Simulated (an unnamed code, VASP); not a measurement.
# Two plane-wave programs on PdBr

```
CELL_PARAMETERS angstrom
5.89685 0.00000 0.00000
0.00000 5.89685 0.00000
0.00000 0.00000 5.89685
ATOMIC_POSITIONS crystal
Pd 0.03052 0.03052 0.03052
Pd 0.46948 0.96948 0.53052
Pd 0.53052 0.46948 0.96948
Pd 0.96948 0.53052 0.46948
Br 0.76888 0.76888 0.76888
Br 0.73112 0.23112 0.26888
Br 0.26888 0.73112 0.23112
Br 0.23112 0.26888 0.73112
```

Alike in both runs: task relaxation of cell and atoms; functional PBE; k mesh 6 × 6 × 6; occupations gaussian, width 0.1 eV; no spin polarisation.

|  | VASP | unnamed code |
| --- | --- | --- |
| version | VASP 6.6.1 | unnamed code |
| potentials or method | VASP PAW PBE potentials, release 64 (Pd, Br) | scalar-relativistic, plane waves, PAW |
| plane-wave cutoff (eV) | 500 | 420 |
| valence electrons in the cell | 68 | 100 |

```tsv
	VASP	unnamed code	unnamed code less VASP
gap on the k mesh at the Fermi level, each at its own relaxed structure (eV)	none	none	-
relaxed volume (Å³/atom)	25.63	25.63	0.000
relaxed length of the cell vector where the two differ most in proportion (Å)	5.897	5.897	0.0000
```

A gap of «none» marks a metal or a gap that the smearing closes. VASP's potentials hold 68 valence electrons a cell and the unnamed code's 100, so a difference there can come from the potentials and not from the codes.

Noted on VASP's run: the relaxation stopped at its first step, so nothing moved.

How long it took:

- unnamed code: 27 s of wall time on 1 thread of an Intel Xeon 6975P-C (Granite Rapids), started by `dft run input.yaml --threads 1 --pin off --max-ram 2560MiB --backend cpu --events-out ev --progress --plain --runs-dir out`.

Each time is that of a single run on a shared host, so it is rough. The unnamed code's time covers its whole relaxation, of 2 steps. The unnamed code was a development build.
